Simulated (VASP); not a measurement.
# TiAl2 (Cmmm) in VASP: a series of runs

Runs on TiAl2. Level: PBEsol. Tasks: single point.

All numbers are computed with VASP 6.6.1; they aren't measurements. Logs are shortened: lines on timing, memory, paths and dates and some standing lists are left out, and cuts for length are marked.

### 1 The cell of the first run

It takes space group Cmmm (No. 65, orthorhombic). The conventional cell has a = 3.706 Å, b = 11.450 Å, c = 3.972 Å, α = 90.00°, β = 90.00°, γ = 90.00°. Ti (site symmetry m2m) has 10 Al at 2.58 to 2.79 Å and 2 Ti at 2.84 Å within 3.4 Å. Within 3.4 Å of Al (site symmetry mmm) lie 4 Ti at 2.58 Å and 8 Al at 2.72 to 2.80 Å. Within 3.4 Å of Al (site symmetry m2m) lie 6 Al at 2.56 to 2.80 Å and 6 Ti at 2.72 to 2.79 Å. Within 3.5 Å of Al (site symmetry mmm) lie 4 Ti at 2.67 Å and 8 Al at 2.71 to 2.72 Å.

### 2 Single point, PBEsol (strain -0.050 along x and y, +0.000 along z)

Input file INCAR:

```
PREC = Accurate
ENCUT = 520
EDIFF = 1E-7
ISMEAR = 0
SIGMA = 0.15
LREAL = False
LASPH = True
NELM = 100
ALGO = Fast
ISIF = 2
LWAVE = False
LCHARG = False
GGA = PS
NBANDS = 27
```

Input file KPOINTS:

```
Automatic mesh
0
Gamma
  14 14 12
```

Input file POSCAR:

```
TiAl2
1.0
    1.8528172424     -5.7249628382      0.0000000000
    1.8528172424      5.7249628382      0.0000000000
    0.0000000000      0.0000000000      3.9724249782
Ti Al
2 4
Direct
    0.6562199823      0.3437800177      0.0000000000
    0.3437800177      0.6562199823      0.0000000000
    0.0000000000      0.0000000000      0.0000000000
    0.8270962381      0.1729037619      0.5000000000
    0.1729037619      0.8270962381      0.5000000000
    0.5000000000      0.5000000000      0.5000000000
```

Potentials or basis: VASP PAW PBE potentials, release 64 (Ti_sv, Al).

Launch:

```
cat potpaw_PBE.64/Ti_sv/POTCAR potpaw_PBE.64/Al/POTCAR > POTCAR
mpirun -np 1 vasp_std > vasp.out
```

OUTCAR:

```text
PREC = Accurate
   ENCUT = 520
   EDIFF = 1E-7
   ISMEAR = 0
   LREAL = False
   LASPH = True
   NELM = 100
   ISIF = 2
   GGA = PS

 ion  position               nearest neighbor table
   1  0.656  0.344  0.000-   3 2.58   3 2.58   6 2.67   6 2.67   5 2.72   5 2.72   5 2.72   5 2.72
                             4 2.79   4 2.79   2 2.84   2 2.84
   2  0.344  0.656  0.000-   3 2.58   3 2.58   6 2.67   6 2.67   4 2.72   4 2.72   4 2.72   4 2.72
                             5 2.79   5 2.79   1 2.84   1 2.84
   3  0.000  0.000  0.000-   1 2.58   2 2.58   1 2.58   2 2.58   6 2.72   6 2.72   6 2.72   6 2.72
                             4 2.80   4 2.80   5 2.80   5 2.80
   4  0.827  0.173  0.500-   5 2.56   5 2.56   6 2.71   6 2.71   2 2.72   2 2.72   2 2.72   2 2.72
                             1 2.79   1 2.79   3 2.80   3 2.80
   5  0.173  0.827  0.500-   4 2.56   4 2.56   6 2.71   6 2.71   1 2.72   1 2.72   1 2.72   1 2.72
                             2 2.79   2 2.79   3 2.80   3 2.80
   6  0.500  0.500  0.500-   1 2.67   2 2.67   1 2.67   2 2.67   5 2.71   4 2.71   5 2.71   4 2.71
                             3 2.72   3 2.72   3 2.72   3 2.72

  LATTYP: Found a base centered orthorhombic cell.
 ALAT       =     3.7056344848
 B/A-ratio  =     3.0898691502
 C/A-ratio  =     1.0719959010

  Lattice vectors:

 A1 = (   1.8528172424,  -5.7249628382,   0.0000000000)
 A2 = (   1.8528172424,   5.7249628382,   0.0000000000)
 A3 = (   0.0000000000,   0.0000000000,   3.9724249782)

Analysis of symmetry for initial positions (statically):
=====================================================================
 Subroutine PRICEL returns:
 Original cell was already a primitive cell.

 Routine SETGRP: Setting up the symmetry group for a
 base centered orthorhombic supercell.

 Subroutine GETGRP returns: Found  8 space group operations
 (whereof  8 operations were pure point group operations)
 out of a pool of  8 trial point group operations.

The static configuration has the point symmetry D_2h.

Analysis of symmetry for dynamics (positions and initial velocities):
=====================================================================
 Subroutine PRICEL returns:
 Original cell was already a primitive cell.

 Routine SETGRP: Setting up the symmetry group for a
 base centered orthorhombic supercell.

 Subroutine GETGRP returns: Found  8 space group operations
 (whereof  8 operations were pure point group operations)
 out of a pool of  8 trial point group operations.

The dynamic configuration has the point symmetry D_2h.

 Subroutine INISYM returns: Found  8 space group operations
 (whereof  8 operations are pure point group operations),
 and found     1 'primitive' translations

----------------------------------------------------------------------------------------

                                     Primitive cell

  volume of cell :      84.2735

  direct lattice vectors                    reciprocal lattice vectors
     1.852817242 -5.724962838  0.000000000     0.269859319 -0.087336811  0.000000000
     1.852817242  5.724962838  0.000000000     0.269859319  0.087336811  0.000000000
     0.000000000  0.000000000  3.972424978     0.000000000  0.000000000  0.251735402

  length of vectors
     6.017319273  6.017319273  3.972424978     0.283640214  0.283640214  0.251735402

  position of ions in fractional coordinates (direct lattice)
     0.656219982  0.343780018  0.000000000
     0.343780018  0.656219982  0.000000000
     0.000000000  0.000000000  0.000000000
     0.827096238  0.172903762  0.500000000
     0.172903762  0.827096238  0.500000000
     0.500000000  0.500000000  0.500000000

  ion indices of the primitive-cell ions
   primitive index   ion index
                 1           1
                 2           2
                 3           3
                 4           4
                 5           5
                 6           6

----------------------------------------------------------------------------------------

 KPOINTS: Automatic mesh

Automatic generation of k-mesh.
 Grid dimensions read from file:
 generate k-points for:   14   14   12

 Generating k-lattice:

  Cartesian coordinates                     Fractional coordinates (reciprocal lattice)
     0.019275666 -0.006238344  0.000000000     0.071428571  0.000000000  0.000000000
     0.019275666  0.006238344  0.000000000     0.000000000  0.071428571  0.000000000
     0.000000000  0.000000000  0.020977950     0.000000000  0.000000000  0.083333333

  Length of vectors
     0.020260015  0.020260015  0.020977950

  Shift w.r.t. Gamma in fractional coordinates (k-lattice)
     0.000000000  0.000000000  0.000000000

 Subroutine IBZKPT returns following result:
 ===========================================

 Found    399 irreducible k-points:

 Following reciprocal coordinates:
            Coordinates               Weight
  0.000000  0.000000  0.000000      1.000000
  0.071429  0.000000  0.000000      4.000000
  0.142857  0.000000  0.000000      4.000000
  0.214286  0.000000  0.000000      4.000000
  0.285714 -0.000000  0.000000      4.000000
  0.357143 -0.000000  0.000000      4.000000
[... 16 lines left out ...]
  0.214286  0.142857  0.000000      4.000000
  0.285714  0.142857  0.000000      4.000000
 [... further k-points ...]
   k-points           NKPTS =    399   k-points in BZ     NKDIM =    399   number of bands    NBANDS=     27
   number of dos      NEDOS =    301   number of ions     NIONS =      6
   total plane-waves  NPLWV =  69120
   dimension x,y,z NGX =    48 NGY =   48 NGZ =   30
   dimension x,y,z NGXF=    96 NGYF=   96 NGZF=   60
   ions per type =               2   4
   NGX,Y,Z   is equivalent  to a cutoff of  13.26, 13.26, 12.55 a.u.
   NGXF,Y,Z  is equivalent  to a cutoff of  26.52, 26.52, 25.11 a.u.
 SYSTEM =  unknown system
   PREC   = accura    normal or accurate (medium, high low for compatibility)
   ISTART =      0    job   : 0-new  1-cont  2-samecut
   ICHARG =      2    charge: 1-file 2-atom 10-const
   ISPIN  =      1    spin polarized calculation?
   LNONCOLLINEAR =      F non collinear calculations
   LSORBIT =      F    spin-orbit coupling
   LASPH  =      T    aspherical Exc in radial PAW
   ENCUT  =  520.0 eV  38.22 Ry    6.18 a.u.  11.19 11.19  7.39*2*pi/ulx,y,z
   NELM   =    100;   NELMIN=  2; NELMDL= -5     # of ELM steps
   EDIFF  = 0.1E-06   stopping-criterion for ELM
   LREAL  =      F    real-space projection
   EDIFFG = 0.1E-05   stopping-criterion for IOM
   NSW    =      0    number of steps for IOM
   IBRION =     -1    ionic relax: 0-MD 1-quasi-New 2-CG
   NFREE  =      0    steps in history (QN), initial steepest desc. (CG)
   ISIF   =      2    stress and relaxation
   ISYM   =      2    0-nonsym 1-usesym 2-fastsym
   POTIM  = 0.5000    time-step for ionic-motion
   TEBEG  =    0.0;   TEEND  =   0.0 temperature during run
   PSTRESS=    0.0 pullay stress
   NELECT =      36.0000    total number of electrons
   NUPDOWN=      -1.0000    fix difference up-down
   EMIN   =  10.00;   EMAX   =-10.00  energy-range for DOS
   EFERMI =   0.00;   METHOD = LEGACY
   ISMEAR =     0;   SIGMA  =   0.15  broadening in eV -4-tet -1-fermi 0-gaus
   EFERMI_NEDOS =   21; number of points for ismear=-14 and -15
   IALGO  =     68    algorithm
   IMIX   =      4    mixing-type and parameters
     AMIX     =   0.40;   BMIX     =  1.00
     AMIX_MAG =   1.60;   BMIX_MAG =  1.00
  volume/ion in A,a.u.               =      14.05        94.78
  Fermi-wavevector in a.u.,A,eV,Ry     =   1.232950  2.329937 20.683099  1.520165
  Thomas-Fermi vector in A             =   2.367699
   LORBIT       =      0    0 simple, 1 ext, 2 COOP (PROOUT), +10 PAW based schemes
   GGA     = PS    functional components
   LHFCALC =     F    Hartree Fock is set to
   AEXX    =    0.0000 exact exchange contribution
   IVDW    =     0    specifies the selected vdW correction
   LEPSILON=     F    determine dielectric tensor
   LRPA    =     F    only Hartree local field effects (RPA)
 non-spin polarized calculation
 RMM-DIIS sequential band-by-band and
 Gauss-broadening in eV      SIGMA  =   0.15
  energy-cutoff  :      520.00
  volume of cell :       84.27
 maximum number of plane-waves:      2293
 NGX is ok and might be reduce to    48

 number of electron      35.9999998 magnetization

 Free energy of the ion-electron system (eV)
  ---------------------------------------------------
  ext. energy  EPLUGINS =         0.00000000
  ---------------------------------------------------
  free energy    TOTEN  =       -35.17906335 eV

  energy without entropy =      -35.15247011  energy(sigma->0) =      -35.16576673

 E-fermi :   9.7875     XC(G=0): -11.4699

 val. band max:        9.7870488117   @ k =  -0.4286   0.2143   0.2500
 cond. band min:       9.7886121280   @ k =   0.0714   0.0000   0.4167
 fundamental gap:      0.0015633164
 Fermi energy:         9.7874822319

 k-point     1 :       0.0000    0.0000    0.0000
  band No.  band energies     occupation
      1     -46.3970      2.00000
      2     -46.3393      2.00000
      3     -22.9204      2.00000
      4     -22.8830      2.00000
      5     -22.8605      2.00000
      6     -22.8270      2.00000
[... 19 lines left out ...]
     26      14.0559      0.00000
     27      14.1103      0.00000

 k-point     2 :       0.0714    0.0000    0.0000
  band No.  band energies     occupation
      1     -46.3962      2.00000
      2     -46.3399      2.00000
      3     -22.9195      2.00000
      4     -22.8830      2.00000
      5     -22.8611      2.00000
      6     -22.8307      2.00000
[... 19 lines left out ...]
     26      14.0776      0.00000
     27      14.4389      0.00000

 k-point     3 :       0.1429    0.0000    0.0000
  band No.  band energies     occupation
      1     -46.3938      2.00000
      2     -46.3418      2.00000
      3     -22.9168      2.00000
      4     -22.8834      2.00000
      5     -22.8628      2.00000
      6     -22.8407      2.00000
[... 594 lines left out ...]
      1     -46.3794      2.00000
      2     -46.3534      2.00000
      3     -22.9014      2.00000
      4     -22.8969      2.00000
      5     -22.8785      2.00000
      6     -22.8740      2.00000
[... 19 lines left out ...]
     26      14.2758      0.00000
     27      14.4976      0.00000

 k-point    24 :       0.2857    0.1429    0.0000
  band No.  band energies     occupation
      1     -46.3732      2.00000
      2     -46.3591      2.00000
      3     -22.9007      2.00000
      4     -22.8948      2.00000
      5     -22.8856      2.00000
      6     -22.8796      2.00000
[... 19 lines left out ...]
     26      13.7153      0.00000
     27      13.9765      0.00000

 [... further k-points ...]

------------------------ aborting loop because EDIFF is reached ----------------------------------------

  FORCE on cell =-STRESS in cart. coord.  units (eV):
  Direction    XX          YY          ZZ          XY          YZ          ZX
  --------------------------------------------------------------------------------------
  -------------------------------------------------------------------------------------
  Total        9.4240676      9.7766132      4.5045253      0.0000000      0.0000000      0.0000000
  in kB      179.1669994    185.8694697     85.6384217      0.0000000      0.0000000      0.0000000
  external PRESSURE =     150.2249636 kB  Pullay stress =       0.0000000 kB

 VOLUME and BASIS-vectors are now :
 -----------------------------------------------------------------------------
  energy-cutoff  :      520.00
  volume of cell :       84.27
      direct lattice vectors                 reciprocal lattice vectors
     1.852817242 -5.724962838  0.000000000     0.269859319 -0.087336811  0.000000000
     1.852817242  5.724962838  0.000000000     0.269859319  0.087336811  0.000000000
     0.000000000  0.000000000  3.972424978     0.000000000  0.000000000  0.251735402

 POSITION                                       TOTAL-FORCE (eV/Angst)
 -----------------------------------------------------------------------------------
      1.85282     -1.78871      0.00000        -0.000000     -0.334582      0.000000
      1.85282      1.78871      0.00000        -0.000000      0.334582     -0.000000
      0.00000      0.00000      0.00000        -0.000000     -0.000000     -0.000000
      1.85282     -3.74523      1.98621        -0.000000     -0.222616     -0.000000
      1.85282      3.74523      1.98621        -0.000000      0.222616     -0.000000
      1.85282      0.00000      1.98621         0.000000     -0.000000     -0.000000
 -----------------------------------------------------------------------------------
    total drift:                                0.000000     -0.000000      0.000000

  FREE ENERGIE OF THE ION-ELECTRON SYSTEM (eV)
  ---------------------------------------------------
  free  energy   TOTEN  =       -35.1790633526 eV

  energy  without entropy=      -35.1524701136  energy(sigma->0) =      -35.16576673
```

Run time: 31 min. Hardware: 1 thread of Intel Xeon 6975P-C (Granite Rapids), shared host; peak memory 0.83 GiB.

Results:

```
Free energy            : -35.1791 eV
Pressure               : 15.0 GPa
Largest force          : 0.335 eV/Å
Band gap on the k mesh : zero (bands 18 and 19 overlap by 1.45 eV)
```

Forces in eV/Å, atoms in the order of the input:
```
Ti   0.000 -0.335  0.000
Ti   0.000  0.335  0.000
Al   0.000  0.000  0.000
Al   0.000 -0.223  0.000
Al   0.000  0.223  0.000
Al   0.000  0.000  0.000
```

Levels at points of the mesh, in eV from the Fermi level:
```tsv
k point	band 15	band 16	band 17	band 18	band 19	band 20	band 21	band 22
(0.00, 0.00, 0.00)	-1.43	-1.09	-0.49	-0.44	0.34	0.47	1.10	1.13
(0.50, 0.00, 0.00)	-1.89	-1.66	-1.09	-0.53	0.83	1.04	1.60	1.81
(0.50, 0.50, 0.00)	-1.68	-1.17	-1.05	-0.33	0.16	1.09	1.36	1.42
(0.00, 0.00, 0.50)	-1.54	-0.76	-0.07	0.07	0.57	1.00	1.24	1.51
(0.50, 0.00, 0.50)	-2.41	-1.78	-1.53	-1.17	-0.54	1.13	1.20	1.62
(0.50, 0.50, 0.50)	-2.02	-0.93	0.28	0.76	1.05	1.42	1.65	1.91
```

Caveat: the cell differs from its parent crystal (strain -0.050 along x and y, +0.000 along z); the stress differs along the axes, from 9 to 19 GPa; the PAW data sets were made with another functional, which shifts forces and pressure a little.

[end of part 1 of 2]
